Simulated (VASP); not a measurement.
# CsCl: single point with PBE

CsCl:

```
Cs Cl
1.0
     0.00000    3.50210    3.50210
     3.50210    0.00000    3.50210
     3.50210    3.50210    0.00000
Cs Cl
1 1
Direct
  0.00000 0.00000 0.00000
  0.50000 0.50000 0.50000
```

```yaml
Program: VASP 6.6.1
Task: single point
Functional: PBE
Potentials_or_basis: VASP PAW PBE potentials, release 64 (Cs_sv, Cl)
Cutoff: 500 eV
k_mesh: 6 × 6 × 6
Occupations: fermi-dirac, width 0.02 eV
Spin: no spin polarisation
```

```json
{
 "Pressure": "0.4 GPa",
 "Band gap on the k mesh": "4.92 eV (least direct gap 4.93 eV)"
}
```

Levels at points of the mesh, in eV from the valence-band top:
```csv
k point,band 4,band 5,band 6,band 7,band 8,band 9,band 10,band 11,band 12,band 13
"(0.00, 0.00, 0.00)",-5.67,-5.67,-0.02,-0.02,-0.02,4.92,7.03,7.03,7.03,7.94
"(0.50, 0.00, 0.00)",-5.68,-5.68,-0.64,-0.37,-0.37,6.95,7.81,8.71,8.71,10.53
"(0.50, 0.50, 0.00)",-5.83,-5.83,-0.01,0.00,0.00,5.51,7.35,8.94,9.19,9.76
```

Wall time 21 s on 1 thread of Intel(R) Xeon(R) Platinum 8259CL CPU @ 2.50GHz (Skylake/Cascade Lake), on a shared host, peak memory 0.21 GiB.

Caveat: spin-orbit coupling is left out, which moves the levels of the heavy elements. A k mesh can miss the band edges.
